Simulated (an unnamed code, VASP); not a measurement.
## Mn3Si in VASP and in the unnamed code

```
Mn Si
1.0
     0.00000    2.79390    2.79390
     2.79390    0.00000    2.79390
     2.79390    2.79390    0.00000
Mn Si
3 1
Direct
  0.50000 0.50000 0.50000
  0.25000 0.25000 0.25000
  0.75000 0.75000 0.75000
  0.00000 0.00000 0.00000
```

Alike in both runs: functional BLYP; dispersion D3(BJ); k mesh 10 × 10 × 10; collinear spin.

The unnamed code relaxed the structure, and its values are those at the end. VASP's run is a single point on that final structure, the one shown.

|  | VASP | unnamed code |
| --- | --- | --- |
| version | VASP 6.6.1 | unnamed code |
| potentials or method | VASP PAW PBE potentials, release 64 (Mn_pv, Si), cutoff 520 eV | plane waves, PAW |
| occupations | methfessel-paxton of order 1, width 0.02 eV | cold, width 0.02 eV |
| valence electrons in the cell | 43 | 49 |

The unnamed code gave:

- pressure (GPa): 0.0
- net moment per atom (μB): 0.26
- size of the moment on the site where the two differ most (μB): 0.62

**Question.** Which values does VASP return?

**Answer.** Pressure (GPa): -2.5; net moment per atom (μB): 0.59; size of the moment on the site where the two differ most (μB): 0.21.

The net moments are unlike, so the other rows may belong to different states. VASP's potentials were made for PBE, not for BLYP. Site moments also hang on the region over which each program counts them. VASP's potentials hold 43 valence electrons a cell and the unnamed code's 49, so a difference there can come from the potentials and not from the codes. The unnamed code's warnings: seeded moment not kept, stress scf threshold loose.
